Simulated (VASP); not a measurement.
Input of a VASP 6.6.1 run:

File INCAR:

```
PREC = Accurate
ENCUT = 600
EDIFF = 1E-6
ISMEAR = 0
SIGMA = 0.2
LREAL = F
LASPH = T
NELM = 120
ALGO = Normal
ISIF = 2
LWAVE = F
LCHARG = F
GGA = PE
NBANDS = 15
GGA_COMPAT = F
```

KPOINTS

```
Automatic mesh
0
Gamma
  8 8 4
```

Contents of POSCAR:

```
B3N
1.0
    3.4170851514      0.0000000036      0.0000000000
   -1.7085425788      2.9592825462      0.0000000000
    0.0000000000      0.0000000000      4.8115358712
B N
3 1
Direct
    0.8368325989      0.1631674011      0.4948379810
    0.8368325989      0.6736651978      0.4948379810
    0.3263348022      0.1631674011      0.4948379810
    0.0000000000      0.0000000000      0.7432861769
```

Potentials or basis: VASP PAW PBE potentials, release 64 (B, N).

Command:

```sh
$ cat potpaw_PBE.64/B/POTCAR potpaw_PBE.64/N/POTCAR > POTCAR
$ mpirun -np 1 vasp_std > vasp.out
```

**Question.** Estimate the largest force.

**Answer.** 0.120 eV/Å.

**Question.** Estimate the band gap on the k mesh.

**Answer.** Zero (bands 7 and 8 overlap by 0.06 eV).

**Question.** Predict the pressure.

**Answer.** 0.2 GPa.

Stress tensor (GPa, compression positive):
```
0.10 0.00 0.00
0.00 0.10 0.00
0.00 0.00 0.39
```

Caveat: semilocal functionals underestimate gaps, and a narrow one can read as zero; this functional lacks dispersion, which binds layers or chains, so the pressure and a relaxed spacing across them are unreliable.

Timing: the PBE single point behind this (4 atoms in its input) needed 24 s (wall time) on one MPI rank of Intel Xeon 8481C. The host was shared with other jobs.
